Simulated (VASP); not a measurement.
# Cl (Fd-3m) in VASP: single point with LDA

Aim: the single point of Cl with LDA.

Everything below comes from runs of VASP 6.6.1. Logs are shortened: lines on timing, memory, paths and dates and some standing lists are left out, and cuts for length are marked.

**1. The cell of the first run**

It takes space group Fd-3m (No. 227, cubic). Conventional cell: a = 4.834 Å, b = 4.834 Å, c = 4.834 Å, α = 90.00°, β = 90.00°, γ = 90.00°. Within 2.8 Å of Cl (site symmetry -43m) lie 4 Cl at 2.09 Å.

**2. Single point, LDA**

The input, INCAR:

```
SYSTEM = Cl
ALGO = Normal
EDIFF = 1E-6
ENCUT = 500
GGA = CA
GGA_COMPAT = .False.
ISIF = 2
ISMEAR = -1
LASPH = .True.
LCHARG = .False.
LREAL = .False.
LWAVE = .False.
NBANDS = 14
NELM = 120
PREC = Accurate
SIGMA = 0.1
```

The input, KPOINTS:

```
k-points
0
Gamma
  13 13 13
  0 0 0
```

The input, POSCAR:

```
Cl
1.0
    0.0000000000      2.4171377217      2.4171377217
    2.4171377217      0.0000000000      2.4171377217
    2.4171377217      2.4171377217      0.0000000000
Cl
2
Direct
   -0.1250000000     -0.1250000000     -0.1250000000
    0.1250000000      0.1250000000      0.1250000000
```

Potentials or basis: VASP PAW LDA potentials, release 64 (Cl).

The run is started by

```bash
$ cat potpaw_LDA.64/Cl/POTCAR > POTCAR
$ mpirun -np 1 vasp_std > vasp.out
```

OUTCAR:

```text
SYSTEM = Cl
   EDIFF = 1E-6
   ENCUT = 500
   GGA = CA
   ISIF = 2
   ISMEAR = -1
   LASPH = .True.
   LREAL = .False.
   NELM = 120
   PREC = Accurate

 ion  position               nearest neighbor table
   1  0.875  0.875  0.875-   2 2.09   2 2.09   2 2.09   2 2.09
   2  0.125  0.125  0.125-   1 2.09   1 2.09   1 2.09   1 2.09

  LATTYP: Found a face centered cubic cell.
 ALAT       =     4.8342754434

  Lattice vectors:

 A1 = (   0.0000000000,   2.4171377217,   2.4171377217)
 A2 = (   2.4171377217,   0.0000000000,   2.4171377217)
 A3 = (   2.4171377217,   2.4171377217,   0.0000000000)

Analysis of symmetry for initial positions (statically):
=====================================================================
 Subroutine PRICEL returns:
 Original cell was already a primitive cell.

 Routine SETGRP: Setting up the symmetry group for a
 face centered cubic supercell.

 Subroutine GETGRP returns: Found 48 space group operations
 (whereof 12 operations were pure point group operations)
 out of a pool of 48 trial point group operations.

The static configuration has the point symmetry D_3d.
 The point group associated with its full space group is O_h .

Analysis of symmetry for dynamics (positions and initial velocities):
=====================================================================
 Subroutine PRICEL returns:
 Original cell was already a primitive cell.

 Routine SETGRP: Setting up the symmetry group for a
 face centered cubic supercell.

 Subroutine GETGRP returns: Found 48 space group operations
 (whereof 12 operations were pure point group operations)
 out of a pool of 48 trial point group operations.

The dynamic configuration has the point symmetry D_3d.
 The point group associated with its full space group is O_h .

 Subroutine INISYM returns: Found 48 space group operations
 (whereof 12 operations are pure point group operations),
 and found     1 'primitive' translations

----------------------------------------------------------------------------------------

                                     Primitive cell

  volume of cell :      28.2445

  direct lattice vectors                    reciprocal lattice vectors
     0.000000000  2.417137722  2.417137722    -0.206856231  0.206856231  0.206856231
     2.417137722  0.000000000  2.417137722     0.206856231 -0.206856231  0.206856231
     2.417137722  2.417137722  0.000000000     0.206856231  0.206856231 -0.206856231

  length of vectors
     3.418348948  3.418348948  3.418348948     0.358285503  0.358285503  0.358285503

  position of ions in fractional coordinates (direct lattice)
     0.875000000  0.875000000  0.875000000
[... 91 lines left out ...]
   EMIN   =  10.00;   EMAX   =-10.00  energy-range for DOS
   EFERMI =   0.00;   METHOD = LEGACY
   ISMEAR =    -1;   SIGMA  =   0.10  broadening in eV -4-tet -1-fermi 0-gaus
   EFERMI_NEDOS =   21; number of points for ismear=-14 and -15
   IALGO  =     38    algorithm
   IMIX   =      4    mixing-type and parameters
     AMIX     =   0.40;   BMIX     =  1.00
     AMIX_MAG =   1.60;   BMIX_MAG =  1.00
  volume/ion in A,a.u.               =      14.12        95.30
  Fermi-wavevector in a.u.,A,eV,Ry     =   1.295605  2.448339 22.838652  1.678594
  Thomas-Fermi vector in A             =   2.427115
   LORBIT       =      0    0 simple, 1 ext, 2 COOP (PROOUT), +10 PAW based schemes
   GGA     = CA    functional components
   LHFCALC =     F    Hartree Fock is set to
   AEXX    =    0.0000 exact exchange contribution
   IVDW    =     0    specifies the selected vdW correction
   LEPSILON=     F    determine dielectric tensor
   LRPA    =     F    only Hartree local field effects (RPA)
 non-spin polarized calculation
  energy-cutoff  :      500.00
  volume of cell :       28.24
 maximum number of plane-waves:       726
 NGX is ok and might be reduce to    28

 number of electron      14.0000003 magnetization

 Free energy of the ion-electron system (eV)
  ---------------------------------------------------
  ext. energy  EPLUGINS =         0.00000000
  ---------------------------------------------------
  free energy    TOTEN  =         1.63430282 eV

  energy without entropy =        1.68661881  energy(sigma->0) =        1.66046081

 E-fermi :   9.3443     XC(G=0): -11.5443

 val. band max:        9.3360635567   @ k =   0.3846   0.1538   0.0000
 cond. band min:       9.3480001204   @ k =   0.3846   0.2308   0.0000
 fundamental gap:      0.0119365636
 Fermi energy:         9.3443056197

 k-point     1 :       0.0000    0.0000    0.0000
  band No.  band energies     occupation
      1     -13.6733      2.00000
      2      -1.4699      2.00000
      3       1.5462      2.00000
      4       1.5462      2.00000
      5       1.5462      2.00000
      6       5.8647      2.00000
      7       5.8647      2.00000
      8       5.8647      2.00000
      9      14.6798      0.00000
     10      16.5457      0.00000
     11      16.5457      0.00000
     12      20.7095      0.00000
     13      20.7095      0.00000
     14      20.7095      0.00000
[... 377 lines left out ...]
      1     -11.5987      2.00000
      2      -7.2880      2.00000
      3      -0.7542      2.00000
      4       0.0211      2.00000
      5       3.7460      2.00000
      6       7.1124      2.00000
      7       8.4332      1.99978
      8      10.1164      0.00089
      9      15.4428      0.00000
     10      16.6895      0.00000
     11      18.5784      0.00000
     12      19.9956      0.00000
     13      20.2622      0.00000
     14      24.0591      0.00000

 [... further k-points ...]

------------------------ aborting loop because EDIFF is reached ----------------------------------------

  FORCE on cell =-STRESS in cart. coord.  units (eV):
  Direction    XX          YY          ZZ          XY          YZ          ZX
  --------------------------------------------------------------------------------------
  -------------------------------------------------------------------------------------
  Total       14.3565564     14.3565564     14.3565564     -0.0000000     -0.0000000      0.0000000
  in kB      814.3792151    814.3792151    814.3792151     -0.0000000     -0.0000000      0.0000000
  external PRESSURE =     814.3792151 kB  Pullay stress =       0.0000000 kB

 VOLUME and BASIS-vectors are now :
 -----------------------------------------------------------------------------
  energy-cutoff  :      500.00
  volume of cell :       28.24
      direct lattice vectors                 reciprocal lattice vectors
     0.000000000  2.417137722  2.417137722    -0.206856231  0.206856231  0.206856231
     2.417137722  0.000000000  2.417137722     0.206856231 -0.206856231  0.206856231
     2.417137722  2.417137722  0.000000000     0.206856231  0.206856231 -0.206856231

 POSITION                                       TOTAL-FORCE (eV/Angst)
 -----------------------------------------------------------------------------------
      4.22999      4.22999      4.22999         0.000000      0.000000      0.000000
      0.60428      0.60428      0.60428        -0.000000     -0.000000     -0.000000
 -----------------------------------------------------------------------------------
    total drift:                                0.000000     -0.000000     -0.000000

  FREE ENERGIE OF THE ION-ELECTRON SYSTEM (eV)
  ---------------------------------------------------
  free  energy   TOTEN  =         1.6343028233 eV

  energy  without entropy=        1.6866188064  energy(sigma->0) =        1.66046081
```

OSZICAR:

```text
N       E                     dE             d eps       ncg     rms          rms(c)
DAV:   1     0.685191951431E+02    0.68519E+02   -0.67187E+03  2352   0.888E+02
DAV:   2     0.437217914749E+01   -0.64147E+02   -0.58730E+02  3326   0.171E+02
DAV:   3     0.163849594622E+01   -0.27337E+01   -0.27092E+01  3054   0.363E+01
DAV:   4     0.161613700588E+01   -0.22359E-01   -0.22354E-01  2820   0.390E+00
DAV:   5     0.161583939175E+01   -0.29761E-03   -0.29760E-03  3078   0.441E-01    0.455E+01
DAV:   6     0.163122740052E+01    0.15388E-01   -0.15148E-02  2718   0.764E-01    0.270E+01
DAV:   7     0.163368456197E+01    0.24572E-02   -0.14937E-02  2886   0.757E-01    0.369E-01
DAV:   8     0.163430299815E+01    0.61844E-03   -0.15965E-03  2610   0.253E-01    0.441E-02
DAV:   9     0.163430254700E+01   -0.45115E-06   -0.48015E-05  3120   0.476E-02    0.306E-02
DAV:  10     0.163430282329E+01    0.27629E-06   -0.18287E-06  2394   0.914E-03
   1 F= 0.16343028E+01 E0= 0.16604608E+01  d E =-.523160E-01
```

stdout:

```text
POSCAR found type information on POSCAR Cl
 POSCAR found :  1 types and       2 ions
 scaLAPACK will be used
 LDA part: xc-table for (Slater(with rela. corr.)+CA(PZ))
 , standard interpolation
 POSCAR, INCAR and KPOINTS ok, starting setup
 FFT: planning ... GRIDC
 FFT: planning ... GRID_SOFT
 FFT: planning ... GRID
 WAVECAR not read
 entering main loop
```

Wall time 28 s (1 thread of Intel Xeon 8481C, shared host); peak memory 0.14 GiB.

Results:

| Property | Result |
| --- | --- |
| Free energy | 1.6343 eV |
| Pressure | 81.4 GPa |
| Band gap on the k mesh | zero (bands 7 and 8 overlap by 5.46 eV) |

Levels at points of the mesh, in eV from the Fermi level:
| k point | band 5 | band 6 | band 7 | band 8 | band 9 | band 10 |
| --- | --- | --- | --- | --- | --- | --- |
| (0.00, 0.00, 0.00) | -7.80 | -3.48 | -3.48 | -3.48 | 5.34 | 7.20 |

Caveat: the cell stands under pressure.
